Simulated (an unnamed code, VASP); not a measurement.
Two plane-wave programs on Zn

Contents of POSCAR:

```
Zn
1.0
    2.6805295556      0.0000000000      0.0000000000
    0.0000000000      2.6805295556      0.0000000000
    0.0000000000      0.0000000000      2.6805295556
Zn
1
Direct
    0.0000000000      0.0000000000      0.0000000000
```

File INCAR.step1:

```
PREC     = Accurate       # precision mode
ENCUT    = 550            # plane-wave cutoff, eV
ISMEAR   = -1             # smearing method
SIGMA    = 0.1            # smearing width, eV
LREAL    = False          # projectors in reciprocal space
LASPH    = True           # aspherical terms in the spheres
NELM     = 120            # most SCF steps
NBANDS   = 12             # bands
GGA      = PE             # functional
ALGO     = Normal         # electronic algorithm
EDIFF    = 1E-5           # SCF threshold, eV
LWAVE    = True           # write WAVECAR
LCHARG   = False          # write CHGCAR
GGA_COMPAT= False
```

File INCAR.step2:

```
PREC     = Accurate       # precision mode
ENCUT    = 550            # plane-wave cutoff, eV
EDIFF    = 1E-6           # SCF threshold, eV
ISMEAR   = -1             # smearing method
SIGMA    = 0.1            # smearing width, eV
LREAL    = False          # projectors in reciprocal space
LASPH    = True           # aspherical terms in the spheres
NELM     = 120            # most SCF steps
ALGO     = Normal         # electronic algorithm
ISIF     = 2              # what is computed and relaxed
LWAVE    = False          # write WAVECAR
LCHARG   = False          # write CHGCAR
METAGGA  = R2SCAN         # meta-GGA
LMIXTAU  = True         
NBANDS   = 12             # bands
ISTART   = 1            
GGA_COMPAT= False
```

File KPOINTS:

```
Automatic mesh
0
Gamma
  14 14 14
```

Input for the unnamed code:

```yaml
crystal:
  lattice:
    - [2.6805295556, 0.0, 0.0]
    - [0.0, 2.6805295556, 0.0]
    - [0.0, 0.0, 2.6805295556]
  atoms:
    - { symbol: Zn, position: [0.0, 0.0, 0.0] }
hamiltonian:
  xc: r2scan
  pseudopotentials:
    kind: paw
    paw:
      Zn: "pseudopotentials/Zn.paw"
basis:
  ecutwfc: 500
  fft_grid_basis: typed
kpoints:
  mp_grid: { grid: [14, 14, 14], shift: [0, 0, 0] }
magnetization:
  spin_polarized: false
scf:
  occupations: { method: fermi_dirac, width: 0.1 }
  lower_state_search: "off"
output:
  stress: true
```

Alike in both runs: task single point; functional r2SCAN; k mesh 14 × 14 × 14; occupations fermi-dirac, width 0.1 eV; no spin polarisation.

|  | VASP | unnamed code |
| --- | --- | --- |
| version | VASP 6.6.1 | unnamed code |
| potentials or method | VASP PAW PBE potentials, release 64 (Zn) | plane waves (500 eV) with PAW, scalar-relativistic |
| plane-wave cutoff (eV) | 550 | 500 |
| valence electrons in the cell | 12 | 12 |

```csv
,VASP,unnamed code,unnamed code less VASP
pressure (GPa),-4.8,-4.9,-0.12
```

VASP's potentials were made for PBE, not for r2SCAN. With one functional, cell and mesh, what is left measures potentials, basis and numerics.

How long it took:

|  | unnamed code | VASP |
| --- | --- | --- |
| wall time | 4.4 s | not given |
| run on | 1 thread | 1 core |
| processor | Intel Xeon Platinum 8259CL (Skylake/Cascade Lake) | Intel Xeon 6975P-C (Granite Rapids) |
| launch command | `dft run input.yaml --threads 1 --pin off --max-ram 3584MiB --backend cpu --events-out ev --progress --plain --runs-dir out` | `mpirun -np 1 vasp_std > vasp.out` |

Each run was timed once on a shared host, so it is rough. A time includes anything else that the run computed. The unnamed code was a development build.
